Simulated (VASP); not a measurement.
A run of VASP 6.6.1 is set up as follows.

INCAR

```
PREC = Accurate ; ENCUT = 500
EDIFF = 1E-8 ; ISMEAR = -1
SIGMA = 0.05 ; LREAL = F
LASPH = T ; NELM = 120
ALGO = Normal ; ISIF = 3
LWAVE = F ; LCHARG = T
GGA = PE ; IBRION = 6
NFREE = 2 ; POTIM = 0.015
NSW = 1 ; GGA_COMPAT = F
```

KPOINTS

```
regular mesh
0
Gamma
  7 7 7
```

The input POSCAR:

```
SiRu
1.0
    2.9161240700      0.0000000000      0.0000000000
    0.0000000000      2.9161240700      0.0000000000
    0.0000000000      0.0000000000      2.9161240700
Ru Si
1 1
Direct
    0.0000000000      0.0000000000      0.0000000000
    0.5000000000      0.5000000000      0.5000000000
```

Potentials or basis: VASP PAW PBE potentials, release 64 (Ru_pv, Si).

Command:

```console
$ cat potpaw_PBE.64/Ru_pv/POTCAR potpaw_PBE.64/Si/POTCAR > POTCAR
$ mpirun -np 1 vasp_std > vasp.out
```

Question: What does it give for the elastic constants C11, C12, C44?

Answer: 509, 166, 36 GPa.

Question: What does it give for the Voigt bulk modulus?

Answer: 281 GPa.

Question: Estimate the highest phonon frequency at Γ, LO-TO splitting left out.

Answer: 230 cm⁻¹.

Elastic tensor in Voigt notation (GPa, in the Cartesian axes of the cell as first typed):
```
509 166 166   0   0   0
166 509 166   0   0   0
166 166 509   0   0   0
  0   0   0  36   0   0
  0   0   0   0  36   0
  0   0   0   0   0  36
```

On the elastic constants: the cell is under a pressure of 6.7 GPa, the mean of the first three numbers on OUTCAR's first "in kB" line. By the convention of its IBRION = 6 tables, VASP leaves the pressure out of the nine constants of the upper-left block (C11, C12, …, C33). The slopes of stress against strain, which give the moduli and decide stability, include it. So 6.7 GPa was added to those nine, and the others, such as C44, are unchanged. That makes C11 509 GPa in place of 502, and the Voigt bulk modulus 281 GPa in place of 274.

Caveat: the cell is under stress, which shifts elastic constants.

Time and hardware: the PBE elastic-constant run behind this (2 atoms in its input) took 5.7 min of wall time on one MPI rank of AMD EPYC 7R13. The host was shared with other jobs, which can slow a run.
